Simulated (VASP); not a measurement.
# Al6W (R-3m) in VASP: a series of runs

The runs below take Al6W through single point, relaxation of cell and atoms, with PBE.

All numbers are computed with VASP 6.6.1; they aren't measurements. Logs are shortened: lines on timing, memory, paths and dates and some standing lists are left out, and cuts for length are marked.

**1. The cell of the first run**

The structure is trigonal, space group R-3m (No. 166). Conventional cell: a = 5.255 Å, b = 5.255 Å, c = 14.689 Å, α = 90.00°, β = 90.00°, γ = 120.00°. Within 3.5 Å of Al (site symmetry -3m) lie 8 Al at 2.63 to 2.65 Å. Within 3.5 Å of Al (site symmetry 2/m) lie 8 Al at 2.63 to 2.71 Å and 2 W at 2.88 Å. Within 3.5 Å of Al (site symmetry 3m) lie 7 Al at 2.65 to 3.06 Å and 3 W at 3.04 Å. W (site symmetry -3m) has 18 Al at 2.88 to 3.90 Å within 3.9 Å.

The cell was generated, and may not be a known phase.

**2. Single point, PBE**

Contents of INCAR:

```
PREC = Accurate ; ENCUT = 500
EDIFF = 1E-6 ; ISMEAR = 0
SIGMA = 0.2 ; LREAL = F
LASPH = T ; NELM = 120
ALGO = Normal ; ISIF = 2
LWAVE = F ; LCHARG = F
GGA = PE ; NBANDS = 25
GGA_COMPAT = F
```

Contents of KPOINTS:

```
regular mesh
0
Gamma
  4 4 4
```

Contents of POSCAR:

```
Al6W
1.0
    2.6273412468      1.5168961774      4.8962913612
   -2.6273412468      1.5168961774      4.8962913612
    0.0000000000     -3.0337923508      4.8962913624
Al W
6 1
Direct
    0.0000000000      0.0000000000      0.0000000000
    0.5000000000      0.5000000000      0.0000000000
    0.0000000000      0.5000000000      0.5000000000
    0.5000000000      0.0000000000      0.5000000000
    0.8197691887      0.8197691887      0.8197691887
    0.1802308113      0.1802308113      0.1802308113
    0.5000000000      0.5000000000      0.5000000000
```

Potentials or basis: VASP PAW PBE potentials, release 64 (Al, W_sv).

Command:

```console
$ cat potpaw_PBE.64/Al/POTCAR potpaw_PBE.64/W_sv/POTCAR > POTCAR
$ mpirun -np 1 vasp_std > vasp.out
```

OUTCAR:

```text
PREC = Accurate
   ENCUT = 500
   EDIFF = 1E-6
   ISMEAR = 0
   LREAL = F
   LASPH = T
   NELM = 120
   ISIF = 2
   GGA = PE

 ion  position               nearest neighbor table
   1  0.000  0.000  0.000-   3 2.63   4 2.63   3 2.63   4 2.63   2 2.63   2 2.63   5 2.65   6 2.65

   2  0.500  0.500  0.000-   3 2.63   4 2.63   4 2.63   3 2.63   1 2.63   1 2.63   5 2.71   6 2.71
                             7 2.88   7 2.88
   3  0.000  0.500  0.500-   1 2.63   2 2.63   1 2.63   2 2.63   4 2.63   4 2.63   5 2.71   6 2.71
                             7 2.88   7 2.88
   4  0.500  0.000  0.500-   1 2.63   2 2.63   2 2.63   1 2.63   3 2.63   3 2.63   5 2.71   6 2.71
                             7 2.88   7 2.88
   5  0.820  0.820  0.820-   1 2.65   3 2.71   4 2.71   2 2.71   7 3.04   7 3.04   7 3.04   6 3.06
                             6 3.06   6 3.06
   6  0.180  0.180  0.180-   1 2.65   3 2.71   4 2.71   2 2.71   7 3.04   7 3.04   7 3.04   5 3.06
                             5 3.06   5 3.06
   7  0.500  0.500  0.500-   2 2.88   2 2.88   4 2.88   3 2.88   4 2.88   3 2.88   6 3.04   5 3.04
                             6 3.04   5 3.04   6 3.04   5 3.04

  LATTYP: Found a trigonal (rhomboedric) cell.
 ALAT       =     5.7599969734
 COS(alpha) =     0.5838801311

  Lattice vectors:

 A1 = (   2.6273412468,   1.5168961774,   4.8962913612)
 A2 = (  -2.6273412468,   1.5168961774,   4.8962913612)
 A3 = (   0.0000000000,  -3.0337923508,   4.8962913624)

Analysis of symmetry for initial positions (statically):
=====================================================================
 Subroutine PRICEL returns:
 Original cell was already a primitive cell.

 Routine SETGRP: Setting up the symmetry group for a
 trigonal (rhombohedral) supercell.

 Subroutine GETGRP returns: Found 12 space group operations
 (whereof 12 operations were pure point group operations)
 out of a pool of 12 trial point group operations.

The static configuration has the point symmetry D_3d.

Analysis of symmetry for dynamics (positions and initial velocities):
=====================================================================
 Subroutine PRICEL returns:
 Original cell was already a primitive cell.

 Routine SETGRP: Setting up the symmetry group for a
 trigonal (rhombohedral) supercell.

 Subroutine GETGRP returns: Found 12 space group operations
 (whereof 12 operations were pure point group operations)
 out of a pool of 12 trial point group operations.

The dynamic configuration has the point symmetry D_3d.

 Subroutine INISYM returns: Found 12 space group operations
 (whereof 12 operations are pure point group operations),
 and found     1 'primitive' translations

----------------------------------------------------------------------------------------

                                     Primitive cell

  volume of cell :     117.0822

  direct lattice vectors                    reciprocal lattice vectors
     2.627341247  1.516896177  4.896291361     0.190306455  0.109873483  0.068078737
    -2.627341247  1.516896177  4.896291361    -0.190306455  0.109873483  0.068078737
     0.000000000 -3.033792351  4.896291362     0.000000000 -0.219746967  0.068078737

  length of vectors
     5.759996973  5.759996973  5.759996973     0.230050959  0.230050959  0.230050959

  position of ions in fractional coordinates (direct lattice)
     0.000000000  0.000000000  0.000000000
     0.500000000  0.500000000  1.000000000
     1.000000000  0.500000000  0.500000000
     0.500000000  1.000000000  0.500000000
     0.819769189  0.819769189  0.819769189
     0.180230811  0.180230811  0.180230811
     0.500000000  0.500000000  0.500000000

  ion indices of the primitive-cell ions
   primitive index   ion index
                 1           1
                 2           2
                 3           3
                 4           4
                 5           5
                 6           6
                 7           7

----------------------------------------------------------------------------------------

 KPOINTS: regular mesh

Automatic generation of k-mesh.
 Grid dimensions read from file:
 generate k-points for:    4    4    4

 Generating k-lattice:

  Cartesian coordinates                     Fractional coordinates (reciprocal lattice)
     0.047576614  0.027468371  0.017019684     0.250000000 -0.000000000  0.000000000
    -0.047576614  0.027468371  0.017019684    -0.000000000  0.250000000  0.000000000
     0.000000000 -0.054936742  0.017019684    -0.000000000 -0.000000000  0.250000000

  Length of vectors
     0.057512740  0.057512740  0.057512740

  Shift w.r.t. Gamma in fractional coordinates (k-lattice)
     0.000000000  0.000000000  0.000000000

 Subroutine IBZKPT returns following result:
 ===========================================

 Found     13 irreducible k-points:

 Following reciprocal coordinates:
            Coordinates               Weight
  0.000000  0.000000  0.000000      1.000000
  0.250000 -0.000000  0.000000      6.000000
  0.500000 -0.000000  0.000000      3.000000
  0.250000  0.250000  0.000000      6.000000
  0.500000  0.250000  0.000000     12.000000
 -0.250000  0.250000  0.000000      6.000000
  0.500000  0.500000  0.000000      3.000000
  0.250000  0.250000  0.250000      2.000000
  0.500000  0.250000  0.250000      6.000000
 -0.250000  0.250000  0.250000      6.000000
  0.500000  0.500000  0.250000      6.000000
 -0.250000  0.500000  0.250000      6.000000
  0.500000  0.500000  0.500000      1.000000
   k-points           NKPTS =     13   k-points in BZ     NKDIM =     13   number of bands    NBANDS=     25
   number of dos      NEDOS =    301   number of ions     NIONS =      7
   total plane-waves  NPLWV =  74088
   dimension x,y,z NGX =    42 NGY =   42 NGZ =   42
   dimension x,y,z NGXF=    84 NGYF=   84 NGZF=   84
   ions per type =               6   1
   NGX,Y,Z   is equivalent  to a cutoff of  12.12, 12.12, 12.12 a.u.
   NGXF,Y,Z  is equivalent  to a cutoff of  24.24, 24.24, 24.24 a.u.
 SYSTEM =  unknown system
   PREC   = accura    normal or accurate (medium, high low for compatibility)
   ISTART =      0    job   : 0-new  1-cont  2-samecut
   ICHARG =      2    charge: 1-file 2-atom 10-const
   ISPIN  =      1    spin polarized calculation?
   LNONCOLLINEAR =      F non collinear calculations
   LSORBIT =      F    spin-orbit coupling
   LASPH  =      T    aspherical Exc in radial PAW
   ENCUT  =  500.0 eV  36.75 Ry    6.06 a.u.  10.50 10.50 10.50*2*pi/ulx,y,z
   NELM   =    120;   NELMIN=  2; NELMDL= -5     # of ELM steps
   EDIFF  = 0.1E-05   stopping-criterion for ELM
   LREAL  =      F    real-space projection
   EDIFFG = 0.1E-04   stopping-criterion for IOM
   NSW    =      0    number of steps for IOM
   IBRION =     -1    ionic relax: 0-MD 1-quasi-New 2-CG
   NFREE  =      0    steps in history (QN), initial steepest desc. (CG)
   ISIF   =      2    stress and relaxation
   ISYM   =      2    0-nonsym 1-usesym 2-fastsym
   POTIM  = 0.5000    time-step for ionic-motion
   TEBEG  =    0.0;   TEEND  =   0.0 temperature during run
   PSTRESS=    0.0 pullay stress
   NELECT =      32.0000    total number of electrons
   NUPDOWN=      -1.0000    fix difference up-down
   EMIN   =  10.00;   EMAX   =-10.00  energy-range for DOS
   EFERMI =   0.00;   METHOD = LEGACY
   ISMEAR =     0;   SIGMA  =   0.20  broadening in eV -4-tet -1-fermi 0-gaus
   EFERMI_NEDOS =   21; number of points for ismear=-14 and -15
   IALGO  =     38    algorithm
   IMIX   =      4    mixing-type and parameters
     AMIX     =   0.40;   BMIX     =  1.00
     AMIX_MAG =   1.60;   BMIX_MAG =  1.00
  volume/ion in A,a.u.               =      16.73       112.87
  Fermi-wavevector in a.u.,A,eV,Ry     =   1.062416  2.007675 15.357269  1.128727
  Thomas-Fermi vector in A             =   2.197866
   LORBIT       =      0    0 simple, 1 ext, 2 COOP (PROOUT), +10 PAW based schemes
   GGA     = PE    functional components
   LHFCALC =     F    Hartree Fock is set to
   AEXX    =    0.0000 exact exchange contribution
   IVDW    =     0    specifies the selected vdW correction
   LEPSILON=     F    determine dielectric tensor
   LRPA    =     F    only Hartree local field effects (RPA)
 non-spin polarized calculation
 Gauss-broadening in eV      SIGMA  =   0.20
  energy-cutoff  :      500.00
  volume of cell :      117.08
 maximum number of plane-waves:      2991
 NGX is ok and might be reduce to    42

 number of electron      31.9999999 magnetization

 Free energy of the ion-electron system (eV)
  ---------------------------------------------------
  ext. energy  EPLUGINS =         0.00000000
  ---------------------------------------------------
  free energy    TOTEN  =       -33.27356237 eV

  energy without entropy =      -33.17600226  energy(sigma->0) =      -33.22478231

 E-fermi :   8.0413     XC(G=0): -10.5861

 val. band max:        8.0098758007   @ k =   0.5000   0.5000   0.0000
 cond. band min:       8.0438306287   @ k =  -0.2500   0.5000   0.2500
 fundamental gap:      0.0339548280
 Fermi energy:         8.0413188388

 k-point     1 :       0.0000    0.0000    0.0000
  band No.  band energies     occupation
      1     -66.0617      2.00000
      2     -30.2487      2.00000
      3     -30.1984      2.00000
      4     -30.1984      2.00000
      5      -2.8846      2.00000
      6       2.9061      2.00000
[... 17 lines left out ...]
     24      11.7019      0.00000
     25      14.8579      0.00000

 k-point     2 :       0.2500   -0.0000    0.0000
  band No.  band energies     occupation
      1     -66.0617      2.00000
      2     -30.2488      2.00000
      3     -30.1987      2.00000
      4     -30.1985      2.00000
      5      -2.3897      2.00000
      6       1.2373      2.00000
[... 17 lines left out ...]
     24      12.5018      0.00000
     25      12.9428      0.00000

 k-point     3 :       0.5000   -0.0000    0.0000
  band No.  band energies     occupation
      1     -66.0617      2.00000
      2     -30.2489      2.00000
      3     -30.1990      2.00000
      4     -30.1985      2.00000
      5      -1.0379      2.00000
      6      -0.8673      2.00000
[... 17 lines left out ...]
     24      13.0352      0.00000
     25      13.3256      0.00000

 k-point     4 :       0.2500    0.2500    0.0000
  band No.  band energies     occupation
      1     -66.0617      2.00000
      2     -30.2489      2.00000
      3     -30.1987      2.00000
      4     -30.1985      2.00000
      5      -2.2711      2.00000
      6       1.5478      2.00000
[... 17 lines left out ...]
     24      12.4806      0.00000
     25      13.2610      0.00000

 k-point     5 :       0.5000    0.2500    0.0000
  band No.  band energies     occupation
      1     -66.0617      2.00000
      2     -30.2490      2.00000
      3     -30.1989      2.00000
      4     -30.1987      2.00000
      5      -1.2108      2.00000
      6       0.1887      2.00000
[... 17 lines left out ...]
     24      12.4461      0.00000
     25      12.8856      0.00000

 k-point     6 :      -0.2500    0.2500    0.0000
  band No.  band energies     occupation
      1     -66.0617      2.00000
      2     -30.2489      2.00000
      3     -30.1989      2.00000
      4     -30.1987      2.00000
      5      -1.5368      2.00000
      6       0.5334      2.00000
[... 17 lines left out ...]
     24      12.1074      0.00000
     25      13.3482      0.00000
[... 85 lines left out ...]
 k-point    10 :      -0.2500    0.2500    0.2500
  band No.  band energies     occupation
      1     -66.0617      2.00000
      2     -30.2490      2.00000
      3     -30.1990      2.00000
      4     -30.1986      2.00000
      5      -1.0634      2.00000
      6      -0.3565      2.00000
[... 17 lines left out ...]
     24      12.8103      0.00000
     25      12.9997      0.00000

 k-point    11 :       0.5000    0.5000    0.2500
  band No.  band energies     occupation
      1     -66.0617      2.00000
      2     -30.2492      2.00000
      3     -30.1987      2.00000
      4     -30.1986      2.00000
      5      -1.6141      2.00000
      6       0.2932      2.00000
[... 17 lines left out ...]
     24      11.8624      0.00000
     25      12.4844      0.00000

 k-point    12 :      -0.2500    0.5000    0.2500
  band No.  band energies     occupation
      1     -66.0617      2.00000
      2     -30.2491      2.00000
      3     -30.1989      2.00000
      4     -30.1987      2.00000
      5      -0.6813      2.00000
      6       0.2174      2.00000
[... 17 lines left out ...]
     24      12.2311      0.00000
     25      12.4535      0.00000

 k-point    13 :       0.5000    0.5000    0.5000
  band No.  band energies     occupation
      1     -66.0617      2.00000
      2     -30.2494      2.00000
      3     -30.1985      2.00000
      4     -30.1985      2.00000
      5      -1.9220      2.00000
      6      -0.3263      2.00000
[... 17 lines left out ...]
     24      11.8977      0.00000
     25      12.8560      0.00000

------------------------ aborting loop because EDIFF is reached ----------------------------------------

  FORCE on cell =-STRESS in cart. coord.  units (eV):
  Direction    XX          YY          ZZ          XY          YZ          ZX
  --------------------------------------------------------------------------------------
  -------------------------------------------------------------------------------------
  Total        0.4572519      0.4572519      0.0067642     -0.0000000     -0.0000000      0.0000000
  in kB        6.2571311      6.2571311      0.0925624     -0.0000000     -0.0000000      0.0000000
  external PRESSURE =       4.2022749 kB  Pullay stress =       0.0000000 kB

 VOLUME and BASIS-vectors are now :
 -----------------------------------------------------------------------------
  energy-cutoff  :      500.00
  volume of cell :      117.08
      direct lattice vectors                 reciprocal lattice vectors
     2.627341247  1.516896177  4.896291361     0.190306455  0.109873483  0.068078737
    -2.627341247  1.516896177  4.896291361    -0.190306455  0.109873483  0.068078737
     0.000000000 -3.033792351  4.896291362     0.000000000 -0.219746967  0.068078737

 POSITION                                       TOTAL-FORCE (eV/Angst)
 -----------------------------------------------------------------------------------
      0.00000      0.00000      0.00000        -0.000000      0.000000     -0.000000
      0.00000      1.51690      4.89629         0.000000     -0.000000     -0.000000
     -1.31367     -0.75845      4.89629        -0.000000      0.000000     -0.000000
      1.31367     -0.75845      4.89629        -0.000000     -0.000000     -0.000000
      0.00000      0.00000     12.04149        -0.000000      0.000000      0.010421
      0.00000      0.00000      2.64739        -0.000000     -0.000000     -0.010421
      0.00000      0.00000      7.34444        -0.000000     -0.000000      0.000000
 -----------------------------------------------------------------------------------
    total drift:                                0.000000      0.000000     -0.000000

  FREE ENERGIE OF THE ION-ELECTRON SYSTEM (eV)
  ---------------------------------------------------
  free  energy   TOTEN  =       -33.2735623695 eV

  energy  without entropy=      -33.1760022570  energy(sigma->0) =      -33.22478231
```

It took 55 s on 1 thread of Intel Xeon (Emerald Rapids), shared host; peak memory 0.26 GiB.

Results:

```yaml
Free_energy: -33.2736 eV
Pressure: 0.4 GPa
Largest_force: 0.010 eV/Å
Band_gap_on_the_k_mesh: zero (bands 16 and 17 overlap by 0.75 eV)
```

Forces in eV/Å, atoms in the order of the input:
```
Al   0.000  0.000  0.000
Al   0.000  0.000  0.000
Al   0.000  0.000  0.000
Al   0.000  0.000  0.000
Al   0.000  0.000  0.010
Al   0.000  0.000 -0.010
W    0.000  0.000  0.000
```

Caveat: the k points lie up to 0.36 Å⁻¹ apart, too coarse for converged energies and pressures of a metal; spin-orbit coupling is left out, which moves the levels of the heavy elements.

(Continued in part 2 of 2.)

The gap in the log of VASP goes by the Fermi energy; the results here count the filled bands.